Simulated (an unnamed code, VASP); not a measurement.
**One calculation of BP, two programs**

```
CELL_PARAMETERS angstrom
0.00000 2.26832 2.35905
2.26832 0.00000 2.35905
2.26832 2.26832 0.00000
ATOMIC_POSITIONS crystal
B 0.00000 0.00000 0.00000
P 0.25000 0.25000 0.25000
```

Change from the starting cell: uniaxial_z strain +4.0%.

Alike in both runs: task single point; functional r2SCAN; k mesh 10 × 10 × 10; no spin polarisation.

|  | VASP | unnamed code |
| --- | --- | --- |
| version | VASP 6.6.1 | unnamed code |
| potentials or method | VASP PAW PBE potentials, release 64 (B, P) | plane waves, PAW |
| plane-wave cutoff (eV) | 520 | 500 |
| occupations | gaussian, width 0.01 eV | fixed |
| valence electrons in the cell | 8 | 8 |

```tsv
	VASP	unnamed code	unnamed code less VASP
gap on the k mesh at the Fermi level (eV)	1.19	1.16	-0.029
pressure (GPa)	-6.7	-6.2	+0.47
traceless stress, the component that is largest in VASP (GPa)	-7.66	-7.63	+0.034
```

VASP's potentials were made for PBE, not for r2SCAN.

How long it took:

- unnamed code: 2.2 s of wall time on 2 threads of an AMD EPYC 7R13 (Zen 3), started by `dft run input.yaml --threads 2 --pin off --max-ram 29491MiB --backend cpu --events-out ev --progress --plain --runs-dir out`.

Each time is that of a single run on a host shared with other jobs, which can slow it. A time includes anything else that the run computed. The unnamed code was a development build.
